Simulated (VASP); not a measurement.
Input of a VASP 6.6.1 run:

The input INCAR:

```
PREC     = Accurate       # precision mode
ENCUT    = 500            # plane-wave cutoff, eV
EDIFF    = 1E-6           # SCF threshold, eV
ISMEAR   = -1             # smearing method
SIGMA    = 0.1            # smearing width, eV
LREAL    = F              # projectors in reciprocal space
LASPH    = T              # aspherical terms in the spheres
NELM     = 120            # most SCF steps
ALGO     = Normal         # electronic algorithm
ISIF     = 2              # what is computed and relaxed
LWAVE    = F              # write WAVECAR
LCHARG   = F              # write CHGCAR
GGA      = PE             # functional
NBANDS   = 30             # bands
GGA_COMPAT= F
```

The input KPOINTS:

```
regular mesh
0
Gamma
  5 5 5
```

Contents of POSCAR:

```
In3Se
1.0
    0.0000000000      3.7998806082      3.7998806082
    3.7998806082      0.0000000000      3.7998806082
    3.7998806082      3.7998806082      0.0000000000
Se In
1 3
Direct
    0.0000000000      0.0000000000      0.0000000000
    0.5000000000      0.5000000000      0.5000000000
    0.2500000000      0.2500000000      0.2500000000
    0.7500000000      0.7500000000      0.7500000000
```

Potentials or basis: VASP PAW PBE potentials, release 64 (Se, In_d).

The run is started by

```bash
$ cat potpaw_PBE.64/Se/POTCAR potpaw_PBE.64/In_d/POTCAR > POTCAR
$ mpirun -np 1 vasp_std > vasp.out
```

**Question.** What does it give for the pressure?

**Answer.** 0.0 GPa.

**Question.** What does it give for the band gap on the k mesh?

**Answer.** Zero (an odd number of electrons rules out a gap without spin polarisation).

Caveat: spin-orbit coupling is left out, which moves the levels of the heavy elements.

The PBE single point behind this (4 atoms in its input) took 36 s of wall time on one MPI rank of Intel Xeon 8481C. The host was shared with other jobs, which can slow a run.
